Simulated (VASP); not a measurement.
# GePt (Pnma) in VASP: single point with PBE

Aim: the single point of GePt with PBE.

Everything below comes from runs of VASP 6.6.1. Logs are shortened: lines on timing, memory, paths and dates and some standing lists are left out, and cuts for length are marked.

### Step 1. The cell of the first run

Symmetry: Pnma, No. 62, orthorhombic system. Conventional cell: a = 5.817 Å, b = 3.754 Å, c = 6.191 Å, α = 90.00°, β = 90.00°, γ = 90.00°. Within 3.3 Å of Ge (site symmetry m) lie 6 Pt at 2.51 to 2.70 Å and 2 Ge at 3.07 Å. Within 3.3 Å of Pt (site symmetry m) lie 6 Ge at 2.51 to 2.70 Å and 4 Pt at 2.99 to 3.04 Å.

### Step 2. Single point, PBE

Contents of INCAR:

```
PREC = Accurate ; ENCUT = 520
EDIFF = 1E-6 ; ISMEAR = -1
SIGMA = 0.15 ; LREAL = F
LASPH = T ; NELM = 80
ALGO = Normal ; ISIF = 2
LWAVE = F ; LCHARG = F
GGA = PE ; NBANDS = 58
```

Contents of KPOINTS:

```
Automatic mesh
0
Gamma
  6 10 6
```

Contents of POSCAR:

```
GePt
1.0
    5.8170118365      0.0000000000      0.0000000000
    0.0000000000      3.7538420579      0.0000000000
    0.0000000000      0.0000000000      6.1908648003
Ge Pt
4 4
Direct
    0.1867786573      0.2500000000      0.5879112822
    0.3132213427      0.7500000000      0.0879112822
    0.6867786573      0.2500000000      0.9120887178
    0.8132213427      0.7500000000      0.4120887178
    0.9980927751      0.2500000000      0.1930879769
    0.5019072249      0.7500000000      0.6930879769
    0.4980927751      0.2500000000      0.3069120231
    0.0019072249      0.7500000000      0.8069120231
```

Potentials or basis: VASP PAW PBE potentials, release 64 (Ge_d, Pt).

On the command line:

```bash
> cat potpaw_PBE.64/Ge_d/POTCAR potpaw_PBE.64/Pt/POTCAR > POTCAR
> mpirun -np 1 vasp_std > vasp.out
```

OUTCAR:

```text
PREC = Accurate
   ENCUT = 520
   EDIFF = 1E-6
   ISMEAR = -1
   LREAL = F
   LASPH = T
   NELM = 80
   ISIF = 2
   GGA = PE

 ion  position               nearest neighbor table
   1  0.187  0.250  0.588-   7 2.51   8 2.55   8 2.55   5 2.68   6 2.70   6 2.70
   2  0.313  0.750  0.088-   8 2.51   7 2.55   7 2.55   6 2.68   5 2.70   5 2.70
   3  0.687  0.250  0.912-   5 2.51   6 2.55   6 2.55   7 2.68   8 2.70   8 2.70
   4  0.813  0.750  0.412-   6 2.51   5 2.55   5 2.55   8 2.68   7 2.70   7 2.70
   5  0.998  0.250  0.193-   3 2.51   4 2.55   4 2.55   1 2.68   2 2.70   2 2.70   7 2.99   7 2.99
                             8 3.04   8 3.04
   6  0.502  0.750  0.693-   4 2.51   3 2.55   3 2.55   2 2.68   1 2.70   1 2.70   8 2.99   8 2.99
                             7 3.04   7 3.04
   7  0.498  0.250  0.307-   1 2.51   2 2.55   2 2.55   3 2.68   4 2.70   4 2.70   5 2.99   5 2.99
                             6 3.04   6 3.04
   8  0.002  0.750  0.807-   2 2.51   1 2.55   1 2.55   4 2.68   3 2.70   3 2.70   6 2.99   6 2.99
                             5 3.04   5 3.04

  LATTYP: Found a simple orthorhombic cell.
 ALAT       =     3.7538420579
 B/A-ratio  =     1.5496154997
 C/A-ratio  =     1.6492075865

  Lattice vectors:

 A1 = (   0.0000000000,  -3.7538420579,   0.0000000000)
 A2 = (   5.8170118365,   0.0000000000,   0.0000000000)
 A3 = (   0.0000000000,   0.0000000000,   6.1908648003)

Analysis of symmetry for initial positions (statically):
=====================================================================
 Subroutine PRICEL returns:
 Original cell was already a primitive cell.

 Routine SETGRP: Setting up the symmetry group for a
 simple orthorhombic supercell.

 Subroutine GETGRP returns: Found  8 space group operations
 (whereof  2 operations were pure point group operations)
 out of a pool of  8 trial point group operations.

The static configuration has the point symmetry S_2 .
 The point group associated with its full space group is D_2h.

Analysis of symmetry for dynamics (positions and initial velocities):
=====================================================================
 Subroutine PRICEL returns:
 Original cell was already a primitive cell.

 Routine SETGRP: Setting up the symmetry group for a
 simple orthorhombic supercell.

 Subroutine GETGRP returns: Found  8 space group operations
 (whereof  2 operations were pure point group operations)
 out of a pool of  8 trial point group operations.

The dynamic configuration has the point symmetry S_2 .
 The point group associated with its full space group is D_2h.

 Subroutine INISYM returns: Found  8 space group operations
[... 110 lines left out ...]
   LREAL  =      F    real-space projection
   EDIFFG = 0.1E-04   stopping-criterion for IOM
   NSW    =      0    number of steps for IOM
   IBRION =     -1    ionic relax: 0-MD 1-quasi-New 2-CG
   NFREE  =      0    steps in history (QN), initial steepest desc. (CG)
   ISIF   =      2    stress and relaxation
   ISYM   =      2    0-nonsym 1-usesym 2-fastsym
   POTIM  = 0.5000    time-step for ionic-motion
   TEBEG  =    0.0;   TEEND  =   0.0 temperature during run
   PSTRESS=    0.0 pullay stress
   NELECT =      96.0000    total number of electrons
   NUPDOWN=      -1.0000    fix difference up-down
   EMIN   =  10.00;   EMAX   =-10.00  energy-range for DOS
   EFERMI =   0.00;   METHOD = LEGACY
   ISMEAR =    -1;   SIGMA  =   0.15  broadening in eV -4-tet -1-fermi 0-gaus
   EFERMI_NEDOS =   21; number of points for ismear=-14 and -15
   IALGO  =     38    algorithm
   IMIX   =      4    mixing-type and parameters
     AMIX     =   0.40;   BMIX     =  1.00
     AMIX_MAG =   1.60;   BMIX_MAG =  1.00
  volume/ion in A,a.u.               =      16.90       114.03
  Fermi-wavevector in a.u.,A,eV,Ry     =   1.460571  2.760080 29.024888  2.133269
  Thomas-Fermi vector in A             =   2.577005
   LORBIT       =      0    0 simple, 1 ext, 2 COOP (PROOUT), +10 PAW based schemes
   GGA     = PE    functional components
   LHFCALC =     F    Hartree Fock is set to
   AEXX    =    0.0000 exact exchange contribution
   IVDW    =     0    specifies the selected vdW correction
   LEPSILON=     F    determine dielectric tensor
   LRPA    =     F    only Hartree local field effects (RPA)
 non-spin polarized calculation
  energy-cutoff  :      520.00
  volume of cell :      135.18
 maximum number of plane-waves:      3668
 NGX is ok and might be reduce to    48

 number of electron      95.9999951 magnetization

 Free energy of the ion-electron system (eV)
  ---------------------------------------------------
  ext. energy  EPLUGINS =         0.00000000
  ---------------------------------------------------
  free energy    TOTEN  =       -46.26270094 eV

  energy without entropy =      -46.08876235  energy(sigma->0) =      -46.17573165

 E-fermi :   9.0595     XC(G=0): -12.2059

 val. band max:        9.0567745494   @ k =   0.0000   0.0000   0.5000
 cond. band min:       9.0774108403   @ k =   0.5000   0.2000   0.3333
 fundamental gap:      0.0206362909
 Fermi energy:         9.0594927657

 k-point     1 :       0.0000    0.0000    0.0000
  band No.  band energies     occupation
      1     -16.0336      2.00000
      2     -16.0269      2.00000
      3     -16.0264      2.00000
      4     -16.0236      2.00000
      5     -16.0137      2.00000
      6     -16.0034      2.00000
[... 1453 lines left out ...]
     57      15.3380      0.00000
     58      15.3380      0.00000

 [... further k-points ...]
[... 5 lines left out ...]
  --------------------------------------------------------------------------------------
  -------------------------------------------------------------------------------------
  Total       -0.0087845     -0.0136466     -0.0140914     -0.0000000      0.0000000      0.0000000
  in kB       -0.1041119     -0.1617363     -0.1670083     -0.0000000      0.0000000      0.0000000
  external PRESSURE =      -0.1442855 kB  Pullay stress =       0.0000000 kB

 VOLUME and BASIS-vectors are now :
 -----------------------------------------------------------------------------
  energy-cutoff  :      520.00
  volume of cell :      135.18
      direct lattice vectors                 reciprocal lattice vectors
     5.817011836  0.000000000  0.000000000     0.171909569  0.000000000  0.000000000
     0.000000000  3.753842058  0.000000000     0.000000000  0.266393733  0.000000000
     0.000000000  0.000000000  6.190864800     0.000000000  0.000000000  0.161528322

 POSITION                                       TOTAL-FORCE (eV/Angst)
 -----------------------------------------------------------------------------------
      1.08649      0.93846      3.63968        -0.001300     -0.000000      0.001901
      1.82201      2.81538      0.54425         0.001300     -0.000000      0.001901
      3.99500      0.93846      5.64662        -0.001300     -0.000000     -0.001901
      4.73052      2.81538      2.55119         0.001300      0.000000     -0.001901
      5.80592      0.93846      1.19538         0.004706      0.000000     -0.000052
      2.91960      2.81538      4.29081        -0.004706      0.000000     -0.000052
      2.89741      0.93846      1.90005         0.004706      0.000000      0.000052
      0.01109      2.81538      4.99548        -0.004706      0.000000      0.000052
 -----------------------------------------------------------------------------------
    total drift:                               -0.000000      0.000000      0.000000

  FREE ENERGIE OF THE ION-ELECTRON SYSTEM (eV)
  ---------------------------------------------------
  free  energy   TOTEN  =       -46.2627009401 eV

  energy  without entropy=      -46.0887623536  energy(sigma->0) =      -46.17573165
```

stdout:

```text
POSCAR found type information on POSCAR GePt
 POSCAR found :  2 types and       8 ions
 scaLAPACK will be used
 LDA part: xc-table for (Slater+PW92), standard interpolation
 POSCAR, INCAR and KPOINTS ok, starting setup
 FFT: planning ... GRIDC
 FFT: planning ... GRID_SOFT
 FFT: planning ... GRID
 WAVECAR not read
 entering main loop
```

It took 19 min on 1 thread of Intel Xeon (Emerald Rapids), shared host; peak memory 0.64 GiB.

What came out:

* Free energy: -46.2627 eV
* Pressure: 0.0 GPa
* Largest force: 0.005 eV/Å
* Band gap on the k mesh: zero (bands 48 and 49 overlap by 1.38 eV)

Forces in eV/Å, atoms in the order of the input:
```
Ge  -0.001  0.000  0.002
Ge   0.001  0.000  0.002
Ge  -0.001  0.000 -0.002
Ge   0.001  0.000 -0.002
Pt   0.005  0.000  0.000
Pt  -0.005  0.000  0.000
Pt   0.005  0.000  0.000
Pt  -0.005  0.000  0.000
```

Levels at points of the mesh, in eV from the Fermi level:
```
           k point  band 45  band 46  band 47  band 48  band 49  band 50  band 51  band 52
(0.00, 0.00, 0.00)    -2.34    -1.36    -1.30    -0.88     0.68     0.79     2.96     3.20
(0.50, 0.00, 0.00)    -2.35    -2.35    -0.01    -0.01     1.36     1.36     2.26     2.26
(0.00, 0.50, 0.00)    -2.40    -2.40    -1.51    -1.51    -0.14    -0.14     2.02     2.02
(0.50, 0.50, 0.00)    -1.78    -1.78    -1.78    -1.78     0.55     0.55     0.55     0.55
(0.00, 0.00, 0.50)    -1.72    -1.72     0.00     0.00     1.09     1.09     1.81     1.81
(0.50, 0.00, 0.50)    -1.28    -1.28     0.73     0.73     1.73     1.73     2.63     2.63
(0.00, 0.50, 0.50)    -2.35    -2.35    -2.04    -2.04     0.52     0.52     0.96     0.96
(0.50, 0.50, 0.50)    -2.34    -2.34    -2.34    -2.34     2.40     2.40     2.40     2.40
```

Caveat: spin-orbit coupling is left out, which moves the levels of the heavy elements.

The gap in the log of VASP goes by the Fermi energy; the results here count the filled bands.